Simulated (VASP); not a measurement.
# Ta3Sb (Pm-3n) in VASP: a series of runs

Runs on Ta3Sb. Level: LDA. Tasks: single point, relaxation of cell and atoms.

Program: VASP 6.6.1. These are calculated values, not measurements. Logs are shortened: lines on timing, memory, paths and dates and some standing lists are left out, and cuts for length are marked.

### Step 1. The cell of the first run

It takes space group Pm-3n (No. 223, cubic). Conventional cell: a = 5.200 Å, b = 5.200 Å, c = 5.200 Å, α = 90.00°, β = 90.00°, γ = 90.00°. Ta (site symmetry -4m2) has 10 Ta at 2.60 to 3.18 Å and 4 Sb at 2.91 Å within 3.4 Å. Within 3.8 Å of Sb (site symmetry m-3) lie 12 Ta at 2.91 Å.

### Step 2. Single point, LDA

Input file INCAR:

```
SYSTEM = Ta3Sb
PREC     = Accurate       ! precision mode
ENCUT    = 520            ! plane-wave cutoff, eV
EDIFF    = 1E-6           ! SCF threshold, eV
ISMEAR   = 0              ! smearing method
SIGMA    = 0.1            ! smearing width, eV
LREAL    = .FALSE.        ! projectors in reciprocal space
LASPH    = .TRUE.         ! aspherical terms in the spheres
NELM     = 100            ! most SCF steps
ALGO     = Normal         ! electronic algorithm
ISIF     = 2              ! what is computed and relaxed
LWAVE    = .FALSE.        ! write WAVECAR
LCHARG   = .TRUE.         ! write CHGCAR
GGA      = CA             ! functional
LELF     = .TRUE.         ! ELF
LVHAR    = .TRUE.       
NBANDS   = 48             ! bands
```

Input file KPOINTS:

```
regular mesh
0
G
  8 8 8
  0 0 0
```

Input file POSCAR:

```
Ta3Sb
1.0
    5.2002921156      0.0000000000      0.0000000000
    0.0000000000      5.2002921156      0.0000000000
    0.0000000000      0.0000000000      5.2002921156
Ta Sb
6 2
Direct
    0.2500000000      0.0000000000      0.5000000000
    0.5000000000      0.7500000000      0.0000000000
    0.7500000000      0.0000000000      0.5000000000
    0.5000000000      0.2500000000      0.0000000000
    0.0000000000      0.5000000000      0.7500000000
    0.0000000000      0.5000000000      0.2500000000
    0.0000000000      0.0000000000      0.0000000000
    0.5000000000      0.5000000000      0.5000000000
```

Potentials or basis: VASP PAW LDA potentials, release 64 (Ta_pv, Sb).

On the command line:

```bash
cat potpaw_LDA.64/Ta_pv/POTCAR potpaw_LDA.64/Sb/POTCAR > POTCAR
mpirun -np 1 vasp_std > vasp.out
```

OUTCAR:

```text
SYSTEM = Ta3Sb
   PREC = Accurate
   ENCUT = 520
   EDIFF = 1E-6
   ISMEAR = 0
   LREAL = .FALSE.
   LASPH = .TRUE.
   NELM = 100
   ISIF = 2
   GGA = CA

 ion  position               nearest neighbor table
   1  0.250  0.000  0.500-   3 2.60   3 2.60   8 2.91   7 2.91   8 2.91   7 2.91   5 3.18   6 3.18
                             6 3.18   5 3.18   4 3.18   2 3.18   4 3.18   2 3.18
   2  0.500  0.750  0.000-   4 2.60   4 2.60   8 2.91   8 2.91   7 2.91   7 2.91   6 3.18   5 3.18
                             6 3.18   5 3.18   1 3.18   1 3.18   3 3.18   3 3.18
   3  0.750  0.000  0.500-   1 2.60   1 2.60   8 2.91   7 2.91   8 2.91   7 2.91   5 3.18   6 3.18
                             6 3.18   5 3.18   4 3.18   2 3.18   4 3.18   2 3.18
   4  0.500  0.250  0.000-   2 2.60   2 2.60   8 2.91   8 2.91   7 2.91   7 2.91   6 3.18   5 3.18
                             6 3.18   5 3.18   3 3.18   1 3.18   3 3.18   1 3.18
   5  0.000  0.500  0.750-   6 2.60   6 2.60   8 2.91   7 2.91   7 2.91   8 2.91   3 3.18   4 3.18
                             1 3.18   3 3.18   1 3.18   2 3.18   4 3.18   2 3.18
   6  0.000  0.500  0.250-   5 2.60   5 2.60   8 2.91   7 2.91   7 2.91   8 2.91   3 3.18   4 3.18
                             1 3.18   3 3.18   1 3.18   2 3.18   4 3.18   2 3.18
   7  0.000  0.000  0.000-   1 2.91   2 2.91   3 2.91   4 2.91   5 2.91   6 2.91   1 2.91   3 2.91
                             5 2.91   6 2.91   2 2.91   4 2.91
   8  0.500  0.500  0.500-   1 2.91   2 2.91   3 2.91   4 2.91   5 2.91   6 2.91   2 2.91   4 2.91
                             1 2.91   3 2.91   5 2.91   6 2.91

  LATTYP: Found a simple cubic cell.
 ALAT       =     5.2002921156

  Lattice vectors:

 A1 = (   5.2002921156,   0.0000000000,   0.0000000000)
 A2 = (   0.0000000000,   5.2002921156,   0.0000000000)
 A3 = (   0.0000000000,   0.0000000000,   5.2002921156)

Analysis of symmetry for initial positions (statically):
=====================================================================
 Subroutine PRICEL returns:
 Original cell was already a primitive cell.

 Routine SETGRP: Setting up the symmetry group for a
 simple cubic supercell.

 Subroutine GETGRP returns: Found 48 space group operations
 (whereof 24 operations were pure point group operations)
 out of a pool of 48 trial point group operations.

The static configuration has the point symmetry T_h .
 The point group associated with its full space group is O_h .

Analysis of symmetry for dynamics (positions and initial velocities):
=====================================================================
 Subroutine PRICEL returns:
 Original cell was already a primitive cell.

 Routine SETGRP: Setting up the symmetry group for a
 simple cubic supercell.

 Subroutine GETGRP returns: Found 48 space group operations
 (whereof 24 operations were pure point group operations)
 out of a pool of 48 trial point group operations.

The dynamic configuration has the point symmetry T_h .
 The point group associated with its full space group is O_h .

 Subroutine INISYM returns: Found 48 space group operations
 (whereof 24 operations are pure point group operations),
 and found     1 'primitive' translations

----------------------------------------------------------------------------------------

                                     Primitive cell

  volume of cell :     140.6317

  direct lattice vectors                    reciprocal lattice vectors
     5.200292116  0.000000000  0.000000000     0.192296890  0.000000000  0.000000000
     0.000000000  5.200292116  0.000000000     0.000000000  0.192296890  0.000000000
     0.000000000  0.000000000  5.200292116     0.000000000  0.000000000  0.192296890

  length of vectors
     5.200292116  5.200292116  5.200292116     0.192296890  0.192296890  0.192296890

  position of ions in fractional coordinates (direct lattice)
     0.250000000  0.000000000  0.500000000
     0.500000000  0.750000000  0.000000000
     0.750000000  0.000000000  0.500000000
     0.500000000  0.250000000  0.000000000
     0.000000000  0.500000000  0.750000000
     0.000000000  0.500000000  0.250000000
     0.000000000  0.000000000  0.000000000
     0.500000000  0.500000000  0.500000000

  ion indices of the primitive-cell ions
   primitive index   ion index
                 1           1
                 2           2
                 3           3
                 4           4
                 5           5
                 6           6
                 7           7
                 8           8

----------------------------------------------------------------------------------------

 KPOINTS: regular mesh

Automatic generation of k-mesh.
 Grid dimensions read from file:
 generate k-points for:    8    8    8

 Generating k-lattice:

  Cartesian coordinates                     Fractional coordinates (reciprocal lattice)
     0.024037111  0.000000000  0.000000000     0.125000000  0.000000000  0.000000000
     0.000000000  0.024037111  0.000000000     0.000000000  0.125000000  0.000000000
     0.000000000  0.000000000  0.024037111     0.000000000  0.000000000  0.125000000

  Length of vectors
     0.024037111  0.024037111  0.024037111

  Shift w.r.t. Gamma in fractional coordinates (k-lattice)
     0.000000000  0.000000000  0.000000000

 Subroutine IBZKPT returns following result:
 ===========================================

 Found     35 irreducible k-points:

 Following reciprocal coordinates:
            Coordinates               Weight
  0.000000  0.000000  0.000000      1.000000
  0.125000  0.000000  0.000000      6.000000
  0.250000  0.000000  0.000000      6.000000
  0.375000  0.000000  0.000000      6.000000
  0.500000  0.000000  0.000000      3.000000
  0.125000  0.125000  0.000000     12.000000
[... 16 lines left out ...]
  0.375000  0.375000  0.125000     24.000000
  0.500000  0.375000  0.125000     24.000000
 [... further k-points ...]
   k-points           NKPTS =     35   k-points in BZ     NKDIM =     35   number of bands    NBANDS=     48
   number of dos      NEDOS =    301   number of ions     NIONS =      8
   total plane-waves  NPLWV =  64000
   dimension x,y,z NGX =    40 NGY =   40 NGZ =   40
   dimension x,y,z NGXF=    80 NGYF=   80 NGZF=   80
   ions per type =               6   2
   NGX,Y,Z   is equivalent  to a cutoff of  12.79, 12.79, 12.79 a.u.
   NGXF,Y,Z  is equivalent  to a cutoff of  25.57, 25.57, 25.57 a.u.
 SYSTEM =  Ta3Sb
   PREC   = accura    normal or accurate (medium, high low for compatibility)
   ISTART =      0    job   : 0-new  1-cont  2-samecut
   ICHARG =      2    charge: 1-file 2-atom 10-const
   ISPIN  =      1    spin polarized calculation?
   LNONCOLLINEAR =      F non collinear calculations
   LSORBIT =      F    spin-orbit coupling
   LASPH  =      T    aspherical Exc in radial PAW
   ENCUT  =  520.0 eV  38.22 Ry    6.18 a.u.   9.67  9.67  9.67*2*pi/ulx,y,z
   NELM   =    100;   NELMIN=  2; NELMDL= -5     # of ELM steps
   EDIFF  = 0.1E-05   stopping-criterion for ELM
   LREAL  =      F    real-space projection
   EDIFFG = 0.1E-04   stopping-criterion for IOM
   NSW    =      0    number of steps for IOM
   IBRION =     -1    ionic relax: 0-MD 1-quasi-New 2-CG
   NFREE  =      0    steps in history (QN), initial steepest desc. (CG)
   ISIF   =      2    stress and relaxation
   ISYM   =      2    0-nonsym 1-usesym 2-fastsym
   POTIM  = 0.5000    time-step for ionic-motion
   TEBEG  =    0.0;   TEEND  =   0.0 temperature during run
   PSTRESS=    0.0 pullay stress
   NELECT =      76.0000    total number of electrons
   NUPDOWN=      -1.0000    fix difference up-down
   EMIN   =  10.00;   EMAX   =-10.00  energy-range for DOS
   EFERMI =   0.00;   METHOD = LEGACY
   ISMEAR =     0;   SIGMA  =   0.10  broadening in eV -4-tet -1-fermi 0-gaus
   EFERMI_NEDOS =   21; number of points for ismear=-14 and -15
   IALGO  =     38    algorithm
   IMIX   =      4    mixing-type and parameters
     AMIX     =   0.40;   BMIX     =  1.00
     AMIX_MAG =   1.60;   BMIX_MAG =  1.00
  volume/ion in A,a.u.               =      17.58       118.63
  Fermi-wavevector in a.u.,A,eV,Ry     =   1.333475  2.519903 24.193284  1.778156
  Thomas-Fermi vector in A             =   2.462331
   LORBIT       =      0    0 simple, 1 ext, 2 COOP (PROOUT), +10 PAW based schemes
   GGA     = CA    functional components
   LHFCALC =     F    Hartree Fock is set to
   AEXX    =    0.0000 exact exchange contribution
   IVDW    =     0    specifies the selected vdW correction
   LEPSILON=     F    determine dielectric tensor
   LRPA    =     F    only Hartree local field effects (RPA)
 non-spin polarized calculation
 Gauss-broadening in eV      SIGMA  =   0.10
  energy-cutoff  :      520.00
  volume of cell :      140.63
 maximum number of plane-waves:      3840
 NGX is ok and might be reduce to    40

 number of electron      76.0000014 magnetization

 Free energy of the ion-electron system (eV)
  ---------------------------------------------------
  ext. energy  EPLUGINS =         0.00000000
  ---------------------------------------------------
  free energy    TOTEN  =       -87.79930892 eV

  energy without entropy =      -87.78204678  energy(sigma->0) =      -87.79067785

 E-fermi :   8.1502     XC(G=0): -12.7581

 val. band max:        8.1495877616   @ k =   0.3750   0.3750   0.1250
 cond. band min:       8.1581680533   @ k =   0.3750   0.3750   0.0000
 fundamental gap:      0.0085802917
 Fermi energy:         8.1502269926

 k-point     1 :       0.0000    0.0000    0.0000
  band No.  band energies     occupation
      1     -26.6114      2.00000
      2     -26.6114      2.00000
      3     -26.4694      2.00000
      4     -25.9420      2.00000
      5     -25.9420      2.00000
      6     -25.9420      2.00000
[... 40 lines left out ...]
     47      12.5910      0.00000
     48      12.5927      0.00000

 k-point     2 :       0.1250    0.0000    0.0000
  band No.  band energies     occupation
      1     -26.6096      2.00000
      2     -26.5794      2.00000
      3     -26.4455      2.00000
      4     -25.9396      2.00000
      5     -25.9396      2.00000
      6     -25.9250      2.00000
[... 40 lines left out ...]
     47      12.2837      0.00000
     48      12.3851      0.00000

 k-point     3 :       0.2500    0.0000    0.0000
  band No.  band energies     occupation
      1     -26.6042      2.00000
      2     -26.5567      2.00000
      3     -26.3045      2.00000
      4     -25.9341      2.00000
      5     -25.9341      2.00000
      6     -25.8783      2.00000
[... 40 lines left out ...]
     47      11.8271      0.00000
     48      11.8391      0.00000

 k-point     4 :       0.3750    0.0000    0.0000
  band No.  band energies     occupation
      1     -26.5947      2.00000
      2     -26.5662      2.00000
      3     -26.0385      2.00000
      4     -25.9289      2.00000
      5     -25.9289      2.00000
      6     -25.8121      2.00000
[... 958 lines left out ...]
     47      11.3021      0.00000
     48      11.6747      0.00000

 k-point    23 :       0.3750    0.3750    0.1250
  band No.  band energies     occupation
      1     -26.5240      2.00000
      2     -26.1040      2.00000
      3     -26.0443      2.00000
      4     -25.8505      2.00000
      5     -25.8300      2.00000
      6     -25.8215      2.00000
[... 40 lines left out ...]
     47      11.2877      0.00000
     48      11.5808      0.00000

 k-point    24 :       0.5000    0.3750    0.1250
  band No.  band energies     occupation
      1     -26.5247      2.00000
      2     -26.0797      2.00000
      3     -25.8814      2.00000
      4     -25.8451      2.00000
      5     -25.8082      2.00000
      6     -25.7473      2.00000
[... 40 lines left out ...]
     47      11.2039      0.00000
     48      11.6404      0.00000

 [... further k-points ...]

------------------------ aborting loop because EDIFF is reached ----------------------------------------

  FORCE on cell =-STRESS in cart. coord.  units (eV):
  Direction    XX          YY          ZZ          XY          YZ          ZX
  --------------------------------------------------------------------------------------
  -------------------------------------------------------------------------------------
  Total        0.9179841      0.9179841      0.9179841      0.0000000      0.0000000     -0.0000000
  in kB       10.4583344     10.4583344     10.4583344      0.0000000      0.0000000     -0.0000000
  external PRESSURE =      10.4583344 kB  Pullay stress =       0.0000000 kB

 VOLUME and BASIS-vectors are now :
 -----------------------------------------------------------------------------
  energy-cutoff  :      520.00
  volume of cell :      140.63
      direct lattice vectors                 reciprocal lattice vectors
     5.200292116  0.000000000  0.000000000     0.192296890  0.000000000  0.000000000
     0.000000000  5.200292116  0.000000000     0.000000000  0.192296890  0.000000000
     0.000000000  0.000000000  5.200292116     0.000000000  0.000000000  0.192296890

 POSITION                                       TOTAL-FORCE (eV/Angst)
 -----------------------------------------------------------------------------------
      1.30007      0.00000      2.60015         0.000000      0.000000      0.000000
      2.60015      3.90022      0.00000        -0.000000     -0.000000      0.000000
      3.90022      0.00000      2.60015        -0.000000     -0.000000      0.000000
      2.60015      1.30007      0.00000        -0.000000      0.000000      0.000000
      0.00000      2.60015      3.90022         0.000000      0.000000     -0.000000
      0.00000      2.60015      1.30007        -0.000000     -0.000000      0.000000
      0.00000      0.00000      0.00000        -0.000000      0.000000     -0.000000
      2.60015      2.60015      2.60015        -0.000000      0.000000     -0.000000
 -----------------------------------------------------------------------------------
    total drift:                               -0.000000     -0.000000      0.000000

  FREE ENERGIE OF THE ION-ELECTRON SYSTEM (eV)
  ---------------------------------------------------
  free  energy   TOTEN  =       -87.7993089232 eV

  energy  without entropy=      -87.7820467752  energy(sigma->0) =      -87.79067785
```

It took 4.2 min on 1 thread of Intel Xeon 6975P-C (Granite Rapids), shared host; peak memory 0.31 GiB.

What came out:

* Free energy: -87.7993 eV
* Pressure: 1.0 GPa
* Band gap on the k mesh: zero (bands 38 and 39 overlap by 0.51 eV)

Caveat: spin-orbit coupling is left out, which moves the levels of the heavy elements.

### Step 3. Relaxation of cell and atoms, LDA

This run uses another cell than the first one, of 18.24 Å³/atom.

Input file INCAR:

```
  PREC = Accurate
  ENCUT = 600
  EDIFF = 1E-6
  ISMEAR = 0
  SIGMA = 0.1
  LREAL = F
  LASPH = T
  NELM = 100
  ALGO = Normal
  ISIF = 3
  LWAVE = F
  LCHARG = F
  GGA = CA
  IBRION = 2
  NSW = 100
  EDIFFG = -0.002
```

Input file KPOINTS:

```
Automatic mesh
0
Gamma
  8 8 8
```

Changes to POSCAR since step 2:

```diff
@@ -2,5 +2,5 @@
 1.0
-    5.2002921156      0.0000000000      0.0000000000
-    0.0000000000      5.2002921156      0.0000000000
-    0.0000000000      0.0000000000      5.2002921156
+    5.2650000000      0.0000000000      0.0000000000
+    0.0000000000      5.2650000000      0.0000000000
+    0.0000000000      0.0000000000      5.2650000000
 Ta Sb
```

Potentials or basis: VASP PAW LDA potentials, release 64 (Ta_pv, Sb).

On the command line:

```bash
cat potpaw_LDA.64/Ta_pv/POTCAR potpaw_LDA.64/Sb/POTCAR > POTCAR
mpirun -np 1 vasp_std > vasp.out
```

It took 15 min on 1 thread of Intel Xeon 6975P-C (Granite Rapids), shared host; peak memory 0.36 GiB.

It converged, with:

| Property | Result |
| --- | --- |
| Free energy | -87.8037 eV |
| Relaxed volume | 17.67 Å³/atom |
| Relaxed cell | a = 5.209 Å, b = 5.209 Å, c = 5.209 Å, α = 90.00°, β = 90.00°, γ = 90.00° |
| Space group after relaxing (to 0.1 Å) | Pm-3n (No. 223) |
| Energy gained by relaxing | 11.8 meV/atom |
| Ionic steps | 4 |
| Pressure after relaxing | 0.0 GPa |
| Band gap on the k mesh | zero (bands 38 and 39 overlap by 0.51 eV) |

The path:
| step | energy change (eV) | largest force (eV/Å) | pressure (GPa) | volume (Å³) |
| --- | --- | --- | --- | --- |
| 1 | 0.0000 | 0.0000 | -6.37 | 145.95 |
| 2 | 0.4591 | 0.0000 | 18.63 | 131.16 |
| 3 | -0.0942 | 0.0000 | -0.19 | 141.46 |
| 4 | -0.0943 | 0.0000 | -0.01 | 141.34 |

Final structure:
```xyz
8
Lattice="5.2090 0.0000 0.0000 0.0000 5.2090 0.0000 0.0000 0.0000 5.2090" Properties=species:S:1:pos:R:3 pbc="T T T"
Ta    1.3023    0.0000    2.6045
Ta    2.6045    3.9068    5.2090
Ta    3.9068    5.2090    2.6045
Ta    2.6045    1.3023    0.0000
Ta    5.2090    2.6045    3.9068
Ta    5.2090    2.6045    1.3023
Sb    5.2090    0.0000    5.2090
Sb    2.6045    2.6045    2.6045
```

Levels at points of the mesh, in eV from the Fermi level:
| k point | band 34 | band 35 | band 36 | band 37 | band 38 | band 39 | band 40 | band 41 | band 42 | band 43 |
| --- | --- | --- | --- | --- | --- | --- | --- | --- | --- | --- |
| (0.00, 0.00, 0.00) | -1.03 | -1.03 | -1.03 | -0.27 | -0.27 | 0.29 | 2.76 | 2.76 | 2.76 | 2.92 |
| (0.50, 0.00, 0.00) | -1.62 | -1.29 | -1.29 | -0.99 | -0.99 | 1.53 | 1.53 | 2.38 | 2.38 | 2.69 |
| (0.50, 0.50, 0.00) | -0.30 | -0.30 | 0.03 | 0.03 | 0.35 | 0.48 | 0.48 | 0.56 | 0.61 | 1.37 |
| (0.50, 0.50, 0.50) | -0.27 | -0.27 | -0.27 | -0.16 | -0.16 | -0.16 | -0.16 | -0.16 | -0.16 | 2.89 |

Caveat: spin-orbit coupling is left out, which moves the levels of the heavy elements. LDA usually gives volumes a few per cent too small.

(Part 1 of 2 ends here.)

The gap in the log of VASP goes by the Fermi energy; the results here count the filled bands.